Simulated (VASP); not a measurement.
# BaTiO3 (P4mm) in VASP: single point with PBE

Aim: the single point of BaTiO3 with PBE.

Program: VASP 6.6.1. These are calculated values, not measurements. Logs are shortened: lines on timing, memory, paths and dates and some standing lists are left out, and cuts for length are marked.

### Step 1. The cell of the first run

The structure is tetragonal, space group P4mm (No. 99). The conventional cell has a = 4.068 Å, b = 4.068 Å, c = 4.256 Å, α = 90.00°, β = 90.00°, γ = 90.00°. Ba (site symmetry 4mm) has 12 O at 2.66 to 3.25 Å and 4 Ti at 3.50 Å within 3.5 Å. Ti (site symmetry 4mm) has 6 O at 1.86 to 2.40 Å within 2.5 Å. O (site symmetry 4mm) has 2 Ti at 1.86 to 2.40 Å within 2.5 Å. O (site symmetry 2mm) has 2 Ti at 2.05 Å and 2 Ba at 2.66 Å within 2.7 Å.

### Step 2. Single point, PBE

File INCAR:

```
PREC = Accurate
ENCUT = 600
EDIFF = 1E-6
ISMEAR = -1
SIGMA = 0.1
LREAL = F
LASPH = T
NELM = 120
ALGO = Normal
ISIF = 2
LWAVE = F
LCHARG = F
GGA = PE
NBANDS = 28
GGA_COMPAT = F
```

File KPOINTS:

```
Automatic mesh
0
Gamma
  6 6 6
```

File POSCAR:

```
BaTiO3
1.0
    4.0675654800      0.0000000000      0.0000000000
    0.0000000000      4.0675654800      0.0000000000
    0.0000000000      0.0000000000      4.2557407200
Ba Ti O
1 1 3
Direct
    0.0000000000      0.0000000000      0.0000000000
    0.5000000000      0.5000000000      0.5325000000
    0.5000000000      0.5000000000      0.0960000000
    0.5000000000      0.0000000000      0.5960000000
    0.0000000000      0.5000000000      0.5960000000
```

Potentials or basis: VASP PAW PBE potentials, release 64 (Ba_sv, Ti_sv, O).

Launch:

```bash
$ cat potpaw_PBE.64/Ba_sv/POTCAR potpaw_PBE.64/Ti_sv/POTCAR potpaw_PBE.64/O/POTCAR > POTCAR
$ mpirun -np 1 vasp_std > vasp.out
```

OUTCAR:

```text
PREC = Accurate
   ENCUT = 600
   EDIFF = 1E-6
   ISMEAR = -1
   LREAL = F
   LASPH = T
   NELM = 120
   ISIF = 2
   GGA = PE

 ion  position               nearest neighbor table
   1  0.000  0.000  0.000-   4 2.66   5 2.66   5 2.66   4 2.66   3 2.91   3 2.91   3 2.91   3 2.91
                             4 3.25   5 3.25   5 3.25   4 3.25   2 3.50   2 3.50   2 3.50   2 3.50
   2  0.500  0.500  0.532-   3 1.86   4 2.05   5 2.05   4 2.05   5 2.05   3 2.40   1 3.50   1 3.50
                             1 3.50   1 3.50   1 3.66   1 3.66   1 3.66   1 3.66
   3  0.500  0.500  0.096-   2 1.86   2 2.40   1 2.91   1 2.91   1 2.91   1 2.91
   4  0.500  0.000  0.596-   2 2.05   2 2.05   1 2.66   1 2.66   1 3.25   1 3.25
   5  0.000  0.500  0.596-   2 2.05   2 2.05   1 2.66   1 2.66   1 3.25   1 3.25

  LATTYP: Found a simple tetragonal cell.
 ALAT       =     4.0675654800
 C/A-ratio  =     1.0462623751

  Lattice vectors:

 A1 = (   4.0675654800,   0.0000000000,   0.0000000000)
 A2 = (   0.0000000000,   4.0675654800,   0.0000000000)
 A3 = (   0.0000000000,   0.0000000000,   4.2557407200)

Analysis of symmetry for initial positions (statically):
=====================================================================
 Subroutine PRICEL returns:
 Original cell was already a primitive cell.

 Routine SETGRP: Setting up the symmetry group for a
 simple tetragonal supercell.

 Subroutine GETGRP returns: Found  8 space group operations
 (whereof  8 operations were pure point group operations)
 out of a pool of 16 trial point group operations.

The static configuration has the point symmetry C_4v.

Analysis of symmetry for dynamics (positions and initial velocities):
=====================================================================
 Subroutine PRICEL returns:
 Original cell was already a primitive cell.

 Routine SETGRP: Setting up the symmetry group for a
 simple tetragonal supercell.

 Subroutine GETGRP returns: Found  8 space group operations
 (whereof  8 operations were pure point group operations)
 out of a pool of 16 trial point group operations.

The dynamic configuration has the point symmetry C_4v.

 Subroutine INISYM returns: Found  8 space group operations
 (whereof  8 operations are pure point group operations),
 and found     1 'primitive' translations

----------------------------------------------------------------------------------------

                                     Primitive cell

  volume of cell :      70.4116

  direct lattice vectors                    reciprocal lattice vectors
     4.067565480  0.000000000  0.000000000     0.245847302  0.000000000  0.000000000
     0.000000000  4.067565480  0.000000000     0.000000000  0.245847302  0.000000000
     0.000000000  0.000000000  4.255740720     0.000000000  0.000000000  0.234976721

  length of vectors
     4.067565480  4.067565480  4.255740720     0.245847302  0.245847302  0.234976721

  position of ions in fractional coordinates (direct lattice)
     0.000000000  0.000000000  0.000000000
     0.500000000  0.500000000  0.532500000
     0.500000000  0.500000000  0.096000000
     0.500000000  0.000000000  0.596000000
     0.000000000  0.500000000  0.596000000

  ion indices of the primitive-cell ions
   primitive index   ion index
                 1           1
                 2           2
                 3           3
                 4           4
                 5           5

----------------------------------------------------------------------------------------

 KPOINTS: Automatic mesh

Automatic generation of k-mesh.
 Grid dimensions read from file:
 generate k-points for:    6    6    6

 Generating k-lattice:

  Cartesian coordinates                     Fractional coordinates (reciprocal lattice)
     0.040974550  0.000000000  0.000000000     0.166666667  0.000000000  0.000000000
     0.000000000  0.040974550  0.000000000     0.000000000  0.166666667  0.000000000
     0.000000000  0.000000000  0.039162787     0.000000000  0.000000000  0.166666667

  Length of vectors
     0.040974550  0.040974550  0.039162787

  Shift w.r.t. Gamma in fractional coordinates (k-lattice)
     0.000000000  0.000000000  0.000000000

 Subroutine IBZKPT returns following result:
 ===========================================

 Found     40 irreducible k-points:

 Following reciprocal coordinates:
            Coordinates               Weight
  0.000000  0.000000  0.000000      1.000000
  0.166667  0.000000  0.000000      4.000000
  0.333333  0.000000  0.000000      4.000000
  0.500000  0.000000  0.000000      2.000000
  0.166667  0.166667  0.000000      4.000000
  0.333333  0.166667  0.000000      8.000000
[... 16 lines left out ...]
  0.333333  0.000000  0.333333      8.000000
  0.500000  0.000000  0.333333      4.000000
 [... further k-points ...]
   k-points           NKPTS =     40   k-points in BZ     NKDIM =     40   number of bands    NBANDS=     28
   number of dos      NEDOS =    301   number of ions     NIONS =      5
   total plane-waves  NPLWV =  36864
   dimension x,y,z NGX =    32 NGY =   32 NGZ =   36
   dimension x,y,z NGXF=    64 NGYF=   64 NGZF=   72
   ions per type =               1   1   3
   NGX,Y,Z   is equivalent  to a cutoff of  13.08, 13.08, 14.06 a.u.
   NGXF,Y,Z  is equivalent  to a cutoff of  26.16, 26.16, 28.13 a.u.
 SYSTEM =  unknown system
   PREC   = accura    normal or accurate (medium, high low for compatibility)
   ISTART =      0    job   : 0-new  1-cont  2-samecut
   ICHARG =      2    charge: 1-file 2-atom 10-const
   ISPIN  =      1    spin polarized calculation?
   LNONCOLLINEAR =      F non collinear calculations
   LSORBIT =      F    spin-orbit coupling
   LASPH  =      T    aspherical Exc in radial PAW
   ENCUT  =  600.0 eV  44.10 Ry    6.64 a.u.   8.12  8.12  8.50*2*pi/ulx,y,z
   NELM   =    120;   NELMIN=  2; NELMDL= -5     # of ELM steps
   EDIFF  = 0.1E-05   stopping-criterion for ELM
   LREAL  =      F    real-space projection
   EDIFFG = 0.1E-04   stopping-criterion for IOM
   NSW    =      0    number of steps for IOM
   IBRION =     -1    ionic relax: 0-MD 1-quasi-New 2-CG
   NFREE  =      0    steps in history (QN), initial steepest desc. (CG)
   ISIF   =      2    stress and relaxation
   ISYM   =      2    0-nonsym 1-usesym 2-fastsym
   POTIM  = 0.5000    time-step for ionic-motion
   TEBEG  =    0.0;   TEEND  =   0.0 temperature during run
   PSTRESS=    0.0 pullay stress
   NELECT =      40.0000    total number of electrons
   NUPDOWN=      -1.0000    fix difference up-down
   EMIN   =  10.00;   EMAX   =-10.00  energy-range for DOS
   EFERMI =   0.00;   METHOD = LEGACY
   ISMEAR =    -1;   SIGMA  =   0.10  broadening in eV -4-tet -1-fermi 0-gaus
   EFERMI_NEDOS =   21; number of points for ismear=-14 and -15
   IALGO  =     38    algorithm
   IMIX   =      4    mixing-type and parameters
     AMIX     =   0.40;   BMIX     =  1.00
     AMIX_MAG =   1.60;   BMIX_MAG =  1.00
  volume/ion in A,a.u.               =      14.08        95.03
  Fermi-wavevector in a.u.,A,eV,Ry     =   1.355855  2.562195 25.012190  1.838344
  Thomas-Fermi vector in A             =   2.482908
   LORBIT       =      0    0 simple, 1 ext, 2 COOP (PROOUT), +10 PAW based schemes
   GGA     = PE    functional components
   LHFCALC =     F    Hartree Fock is set to
   AEXX    =    0.0000 exact exchange contribution
   IVDW    =     0    specifies the selected vdW correction
   LEPSILON=     F    determine dielectric tensor
   LRPA    =     F    only Hartree local field effects (RPA)
 non-spin polarized calculation
  energy-cutoff  :      600.00
  volume of cell :       70.41
 maximum number of plane-waves:      2384
   NGX = 17   NGY = 17   NGZ = 17

 number of electron      40.0000020 magnetization

 Free energy of the ion-electron system (eV)
  ---------------------------------------------------
  ext. energy  EPLUGINS =         0.00000000
  ---------------------------------------------------
  free energy    TOTEN  =       -39.82989572 eV

  energy without entropy =      -39.82988110  energy(sigma->0) =      -39.82988841

 E-fermi :   4.0251     XC(G=0): -10.7243

 val. band max:        3.0376386135   @ k =   0.5000   0.5000   0.5000
 cond. band min:       4.8977030477   @ k =   0.0000   0.0000   0.0000
 fundamental gap:      1.8600644342
 Fermi energy:         4.0250711486

 k-point     1 :       0.0000    0.0000    0.0000
  band No.  band energies     occupation
      1     -53.6406      2.00000
      2     -29.8979      2.00000
      3     -29.8206      2.00000
      4     -29.8206      2.00000
      5     -21.8133      2.00000
      6     -13.6076      2.00000
[... 20 lines left out ...]
     27       8.6122      0.00000
     28       9.3621      0.00000

 k-point     2 :       0.1667    0.0000    0.0000
  band No.  band energies     occupation
      1     -53.6405      2.00000
      2     -29.8975      2.00000
      3     -29.8302      2.00000
      4     -29.8203      2.00000
      5     -21.7910      2.00000
      6     -13.6092      2.00000
[... 20 lines left out ...]
     27       8.8874      0.00000
     28       9.9639      0.00000

 k-point     3 :       0.3333    0.0000    0.0000
  band No.  band energies     occupation
      1     -53.6401      2.00000
      2     -29.8967      2.00000
      3     -29.8493      2.00000
      4     -29.8196      2.00000
      5     -21.7457      2.00000
      6     -13.6797      2.00000
[... 20 lines left out ...]
     27       9.7625      0.00000
     28      11.0527      0.00000

 k-point     4 :       0.5000    0.0000    0.0000
  band No.  band energies     occupation
      1     -53.6399      2.00000
      2     -29.8963      2.00000
      3     -29.8589      2.00000
      4     -29.8192      2.00000
      5     -21.7226      2.00000
      6     -13.7377      2.00000
[... 578 lines left out ...]
     27      10.1840      0.00000
     28      11.2226      0.00000

 k-point    23 :       0.3333    0.0000    0.3333
  band No.  band energies     occupation
      1     -53.6398      2.00000
      2     -29.9134      2.00000
      3     -29.8484      2.00000
      4     -29.8190      2.00000
      5     -21.7147      2.00000
      6     -13.4855      2.00000
[... 20 lines left out ...]
     27      10.7274      0.00000
     28      11.3918      0.00000

 k-point    24 :       0.5000    0.0000    0.3333
  band No.  band energies     occupation
      1     -53.6396      2.00000
      2     -29.9128      2.00000
      3     -29.8578      2.00000
      4     -29.8186      2.00000
      5     -21.6957      2.00000
      6     -13.4662      2.00000
[... 20 lines left out ...]
     27      10.6124      0.00000
     28      11.7873      0.00000

 [... further k-points ...]

------------------------ aborting loop because EDIFF is reached ----------------------------------------

  FORCE on cell =-STRESS in cart. coord.  units (eV):
  Direction    XX          YY          ZZ          XY          YZ          ZX
  --------------------------------------------------------------------------------------
  -------------------------------------------------------------------------------------
  Total       -2.2586695     -2.2586695     -1.8447002      0.0000000      0.0000000      0.0000000
  in kB      -51.3947790    -51.3947790    -41.9751354      0.0000000      0.0000000      0.0000000
  external PRESSURE =     -48.2548978 kB  Pullay stress =       0.0000000 kB

 VOLUME and BASIS-vectors are now :
 -----------------------------------------------------------------------------
  energy-cutoff  :      600.00
  volume of cell :       70.41
      direct lattice vectors                 reciprocal lattice vectors
     4.067565480  0.000000000  0.000000000     0.245847302  0.000000000  0.000000000
     0.000000000  4.067565480  0.000000000     0.000000000  0.245847302  0.000000000
     0.000000000  0.000000000  4.255740720     0.000000000  0.000000000  0.234976721

 POSITION                                       TOTAL-FORCE (eV/Angst)
 -----------------------------------------------------------------------------------
      0.00000      0.00000      0.00000        -0.000000     -0.000000      1.115121
      2.03378      2.03378      2.26618         0.000000      0.000000     -0.945278
      2.03378      2.03378      0.40855         0.000000     -0.000000      1.092387
      2.03378      0.00000      2.53642         0.000000     -0.000000     -0.631115
      0.00000      2.03378      2.53642         0.000000     -0.000000     -0.631115
 -----------------------------------------------------------------------------------
    total drift:                                0.000000     -0.000000      0.000606

  FREE ENERGIE OF THE ION-ELECTRON SYSTEM (eV)
  ---------------------------------------------------
  free  energy   TOTEN  =       -39.8298957157 eV

  energy  without entropy=      -39.8298810989  energy(sigma->0) =      -39.82988841
```

Run time: 2.6 min. Hardware: 1 thread of Intel Xeon 8481C, shared host; peak memory 0.25 GiB.

What came out:

- Free energy: -39.8299 eV
- Pressure: -4.8 GPa
- Largest force: 1.115 eV/Å
- Band gap on the k mesh: 1.86 eV (least direct gap 2.29 eV)

Forces in eV/Å, atoms in the order of the input:
```
Ba   0.000  0.000  1.115
Ti   0.000  0.000 -0.945
O    0.000  0.000  1.092
O    0.000  0.000 -0.631
O    0.000  0.000 -0.631
```

Levels at points of the mesh, in eV from the valence-band top:
```csv
k point,band 16,band 17,band 18,band 19,band 20,band 21,band 22,band 23,band 24,band 25
"(0.00, 0.00, 0.00)",-1.40,-1.20,-0.75,-0.43,-0.43,1.86,2.67,2.67,3.82,4.11
"(0.50, 0.00, 0.00)",-1.79,-1.67,-1.35,-1.24,-1.05,2.66,3.23,3.37,3.96,5.06
"(0.50, 0.50, 0.00)",-2.47,-1.68,-0.78,-0.78,-0.05,3.37,3.37,3.78,3.82,6.83
"(0.00, 0.00, 0.50)",-1.87,-1.75,-1.74,-0.51,-0.51,1.96,3.49,3.49,3.84,5.54
"(0.50, 0.00, 0.50)",-2.23,-1.56,-0.92,-0.90,-0.12,3.31,3.49,3.58,4.52,6.54
"(0.50, 0.50, 0.50)",-2.27,-2.27,-0.20,-0.20,0.00,3.77,3.77,3.86,5.86,6.69
```

Caveat: the cell stands under tension; spin-orbit coupling is left out, which moves the levels of the heavy elements; forces of over 1 eV/Å act on the atoms, so gaps and moduli don't describe the material at rest. A k mesh can miss the band edges.
